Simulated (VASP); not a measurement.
# Li (P-1) in VASP: single point with PBEsol

Aim: the single point of Li with PBEsol.

Program: VASP 6.6.1. These are calculated values, not measurements. Logs are shortened: lines on timing, memory, paths and dates and some standing lists are left out, and cuts for length are marked.

### 1 The cell of the first run

The typed cell holds 2 atoms: a = 3.112 Å, b = 3.071 Å, c = 5.094 Å, α = 89.36°, β = 88.27°, γ = 118.70°.

### 2 Single point, PBEsol (equal xy, yz and zx shear strains of +3 %)

Contents of INCAR:

```
  PREC = Accurate
  ENCUT = 520
  EDIFF = 1E-6
  ISMEAR = -1
  SIGMA = 0.08
  LREAL = F
  LASPH = T
  NELM = 60
  ALGO = Normal
  ISIF = 2
  LWAVE = F
  LCHARG = T
  GGA = PS
  LELF = T
  LVHAR = T
  NBANDS = 10
```

Contents of KPOINTS:

```
regular mesh
0
Gamma
  15 15 8
```

Contents of POSCAR:

```
Li
1.0
    3.1110021516      0.0466650323      0.0466650323
   -1.5150879724      2.6708743784      0.0170805873
    0.0763950000      0.0763950000      5.0930000000
Li
2
Direct
    0.3333333333      0.6666666667      0.2500000000
    0.6666666667      0.3333333333      0.7500000000
```

Potentials or basis: VASP PAW PBE potentials, release 64 (Li_sv).

Launch:

```
$ cat potpaw_PBE.64/Li_sv/POTCAR > POTCAR
$ mpirun -np 1 vasp_std > vasp.out
```

OUTCAR:

```text
PREC = Accurate
   ENCUT = 520
   EDIFF = 1E-6
   ISMEAR = -1
   LREAL = F
   LASPH = T
   NELM = 60
   ISIF = 2
   GGA = PS

 ion  position               nearest neighbor table
   1  0.333  0.667  0.250-
   2  0.667  0.333  0.750-

  LATTYP: Found a triclinic cell.
 ALAT       =     3.1521462561
 B/A-ratio  =     2.3169566274
 C/A-ratio  =     0.9871693112
 COS(alpha) =     0.0012222924
 COS(beta)  =     0.5194127995
 COS(gamma) =     0.6134824164

  Lattice vectors:

 A1 = (  -1.5959141792,  -2.7175394107,  -0.0637456196)
 A2 = (  -0.0044312068,  -5.3120187891,   5.0121737931)
 A3 = (  -3.1110021516,  -0.0466650323,  -0.0466650323)

Analysis of symmetry for initial positions (statically):
=====================================================================
 Subroutine PRICEL returns:
 Original cell was already a primitive cell.

 Routine SETGRP: Setting up the symmetry group for a
 triclinic supercell.

 Subroutine GETGRP returns: Found  2 space group operations
 (whereof  2 operations were pure point group operations)
 out of a pool of  2 trial point group operations.

The static configuration has the point symmetry S_2 .

Analysis of symmetry for dynamics (positions and initial velocities):
=====================================================================
 Subroutine PRICEL returns:
 Original cell was already a primitive cell.

 Routine SETGRP: Setting up the symmetry group for a
 triclinic supercell.

 Subroutine GETGRP returns: Found  2 space group operations
 (whereof  2 operations were pure point group operations)
 out of a pool of  2 trial point group operations.

The dynamic configuration has the point symmetry S_2 .

 Subroutine INISYM returns: Found  2 space group operations
 (whereof  2 operations are pure point group operations),
 and found     1 'primitive' translations

----------------------------------------------------------------------------------------

                                     Primitive cell

  volume of cell :      42.6594

  direct lattice vectors                    reciprocal lattice vectors
     3.111002152  0.046665032  0.046665032     0.318838575  0.180913237 -0.007496277
[... 80 lines left out ...]
   ISPIN  =      1    spin polarized calculation?
   LNONCOLLINEAR =      F non collinear calculations
   LSORBIT =      F    spin-orbit coupling
   LASPH  =      T    aspherical Exc in radial PAW
   ENCUT  =  520.0 eV  38.22 Ry    6.18 a.u.   5.79  5.71  9.47*2*pi/ulx,y,z
   NELM   =     60;   NELMIN=  2; NELMDL= -5     # of ELM steps
   EDIFF  = 0.1E-05   stopping-criterion for ELM
   LREAL  =      F    real-space projection
   EDIFFG = 0.1E-04   stopping-criterion for IOM
   NSW    =      0    number of steps for IOM
   IBRION =     -1    ionic relax: 0-MD 1-quasi-New 2-CG
   NFREE  =      0    steps in history (QN), initial steepest desc. (CG)
   ISIF   =      2    stress and relaxation
   ISYM   =      2    0-nonsym 1-usesym 2-fastsym
   POTIM  = 0.5000    time-step for ionic-motion
   TEBEG  =    0.0;   TEEND  =   0.0 temperature during run
   PSTRESS=    0.0 pullay stress
   NELECT =       6.0000    total number of electrons
   NUPDOWN=      -1.0000    fix difference up-down
   EMIN   =  10.00;   EMAX   =-10.00  energy-range for DOS
   EFERMI =   0.00;   METHOD = LEGACY
   ISMEAR =    -1;   SIGMA  =   0.08  broadening in eV -4-tet -1-fermi 0-gaus
   EFERMI_NEDOS =   21; number of points for ismear=-14 and -15
   IALGO  =     38    algorithm
   IMIX   =      4    mixing-type and parameters
     AMIX     =   0.40;   BMIX     =  1.00
     AMIX_MAG =   1.60;   BMIX_MAG =  1.00
  volume/ion in A,a.u.               =      21.33       143.94
  Fermi-wavevector in a.u.,A,eV,Ry     =   0.851374  1.608864  9.862015  0.724838
  Thomas-Fermi vector in A             =   1.967497
   LORBIT       =      0    0 simple, 1 ext, 2 COOP (PROOUT), +10 PAW based schemes
   GGA     = PS    functional components
   LHFCALC =     F    Hartree Fock is set to
   AEXX    =    0.0000 exact exchange contribution
   IVDW    =     0    specifies the selected vdW correction
   LEPSILON=     F    determine dielectric tensor
   LRPA    =     F    only Hartree local field effects (RPA)
 non-spin polarized calculation
  energy-cutoff  :      520.00
  volume of cell :       42.66
 maximum number of plane-waves:      1166
   NGX = 11   NGY = 11   NGZ = 19

 number of electron       6.0000000 magnetization

 Free energy of the ion-electron system (eV)
  ---------------------------------------------------
  ext. energy  EPLUGINS =         0.00000000
  ---------------------------------------------------
  free energy    TOTEN  =        -3.93808312 eV

  energy without entropy =       -3.91661023  energy(sigma->0) =       -3.92734667

 E-fermi :   0.4864     XC(G=0):  -6.8945

 val. band max:        0.4847577397   @ k =  -0.1333  -0.2667   0.3750
 cond. band min:       0.4875152974   @ k =  -0.0000  -0.2667   0.2500
 fundamental gap:      0.0027575577
 Fermi energy:         0.4863548302

 k-point     1 :       0.0000    0.0000    0.0000
  band No.  band energies     occupation
      1     -45.5144      2.00000
      2     -45.4990      2.00000
      3      -2.9996      2.00000
      4       0.4820      1.02694
      5       3.2457      0.00000
      6      12.3356      0.00000
      7      12.7574      0.00000
      8      13.6510      0.00000
      9      14.1202      0.00000
     10      14.4346      0.00000
[... 287 lines left out ...]
 k-point    24 :       0.0000    0.1333    0.0000
  band No.  band energies     occupation
      1     -45.5121      2.00000
      2     -45.4979      2.00000
      3      -2.7216      2.00000
      4       0.8416      0.02332
      5       3.3586      0.00000
      6      10.2534      0.00000
      7      11.1497      0.00000
      8      13.6651      0.00000
      9      14.0247      0.00000
     10      14.3163      0.00000

 [... further k-points ...]
[... 5 lines left out ...]
  --------------------------------------------------------------------------------------
  -------------------------------------------------------------------------------------
  Total       -0.2051127     -0.1949318     -0.1927464     -0.0464336     -0.0420889     -0.0426631
  in kB       -7.7035066     -7.3211386     -7.2390629     -1.7439279     -1.5807502     -1.6023169
  external PRESSURE =      -7.4212360 kB  Pullay stress =       0.0000000 kB

 VOLUME and BASIS-vectors are now :
 -----------------------------------------------------------------------------
  energy-cutoff  :      520.00
  volume of cell :       42.66
      direct lattice vectors                 reciprocal lattice vectors
     3.111002152  0.046665032  0.046665032     0.318838575  0.180913237 -0.007496277
    -1.515087972  2.670874378  0.017080587    -0.005487656  0.371331373 -0.005487656
     0.076395000  0.076395000  5.093000000    -0.002902981 -0.002902981  0.196435018

 POSITION                                       TOTAL-FORCE (eV/Angst)
 -----------------------------------------------------------------------------------
      0.04604      1.81524      1.30019        -0.009376     -0.000171      0.001553
      1.62627      0.97870      3.85655         0.009376      0.000171     -0.001553
 -----------------------------------------------------------------------------------
    total drift:                               -0.000000      0.000000     -0.000000

  FREE ENERGIE OF THE ION-ELECTRON SYSTEM (eV)
  ---------------------------------------------------
  free  energy   TOTEN  =        -3.9380831172 eV

  energy  without entropy=       -3.9166102317  energy(sigma->0) =       -3.92734667
```

Wall time 2.2 min (1 thread of Intel Xeon 8481C, shared host); peak memory 0.38 GiB.

Results:

```
Free energy            : -3.9381 eV
Largest force          : 0.010 eV/Å
Band gap on the k mesh : zero (bands 3 and 4 overlap by 4.40 eV)
```

Forces in eV/Å, atoms in the order of the input:
```
Li  -0.009  0.000  0.002
Li   0.009  0.000 -0.002
```

Caveat: the cell differs from its parent crystal (equal xy, yz and zx shear strains of +3 %); the cutoff is under 1.25 times the usual one of these potentials, so pressure, stress and relaxed cells hold a basis-set (Pulay) error; the PAW data sets were made with another functional, which shifts forces and pressure a little.
